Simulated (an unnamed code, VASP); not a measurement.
# GaSb in VASP and in the unnamed code

INCAR

```
SYSTEM = GaSb
PREC = Accurate ; ENCUT = 400
EDIFF = 1E-6 ; ISMEAR = 0
SIGMA = 0.1 ; LREAL = .False.
LASPH = .True. ; NELM = 120
ALGO = Normal ; ISIF = 2
LWAVE = .False. ; LCHARG = .False.
LDIPOL = .True. ; IDIPOL = 3
DIPOL = 0.5 0.5 0.515 ; GGA = PS
NBANDS = 16 ; GGA_COMPAT = .False.
NELMDL = -8
```

KPOINTS

```
regular mesh
0
Gamma
  6 6 1
  0 0 0
```

The input POSCAR:

```
GaSb
1.0
    4.1453020000      0.0000000000      0.0000000000
   -2.0726510000      3.5899370000      0.0000000000
    0.0000000000      0.0000000000     18.0000000000
Ga Sb
1 1
Direct
    0.3333333300      0.6666666700      0.5000000000
    0.6666666700      0.3333333300      0.5299860000
```

Input for the unnamed code:

```yaml
crystal:
  lattice:
    - [4.145302, 0.0, 0.0]
    - [-2.072651, 3.589937, 0.0]
    - [0.0, 0.0, 18.0]
  atoms:
    - { symbol: Ga, position: [0.33333333, 0.66666667, 0.5] }
    - { symbol: Sb, position: [0.66666667, 0.33333333, 0.529986] }
  periodic: [true, true, false]
basis:
  ecutwfc: 420
kpoints:
  mp_grid: { grid: [6, 6, 1] }
hamiltonian:
  xc: pbesol
scf:
  occupations: { method: gaussian, width: 0.1 }
output:
  forces: true
  stress: true
  eigenvalues: true
```

Alike in both runs: task single point; functional PBEsol; k mesh 6 × 6 × 1; occupations gaussian, width 0.1 eV; no spin polarisation.

|  | VASP | unnamed code |
| --- | --- | --- |
| version | VASP 6.6.1 | unnamed code |
| potentials or method | VASP PAW PBE potentials, release 64 (Ga_d, Sb), cutoff 400 eV | scalar-relativistic, plane waves, PAW |
| valence electrons in the cell | 18 | 28 |

VASP gave:

```
gap on the k mesh at the Fermi level (eV) : 1.39
least direct gap on the mesh (eV)         : 1.39
rms of the force components (eV/Å)        : 0.341
```

Question: Estimate the unnamed code's values.

Answer: gap on the k mesh at the Fermi level (eV): 1.40; least direct gap on the mesh (eV): 1.40; rms of the force components (eV/Å): 0.338.

VASP's potentials were made for PBE, not for PBEsol. Atom by atom the forces differ by 0.003 eV/Å (rms over components). VASP's potentials hold 18 valence electrons a cell and the unnamed code's 28, so a difference there can come from the potentials and not from the codes. The unnamed code's warnings: slab cell height set.

Neither program's run includes spin-orbit coupling.

Run times:

- unnamed code: 1.2 s of wall time on 4 threads of an Intel Xeon 6975P-C (Granite Rapids), started by `dft run input.yaml --threads 4 --pin off --max-ram 11264MiB --backend cpu --events-out ev --progress --plain --runs-dir out`.

Each run was timed once on a shared host, so it is rough. A time includes anything else that the run computed. The unnamed code was a development build. These times show the scale of the cost.
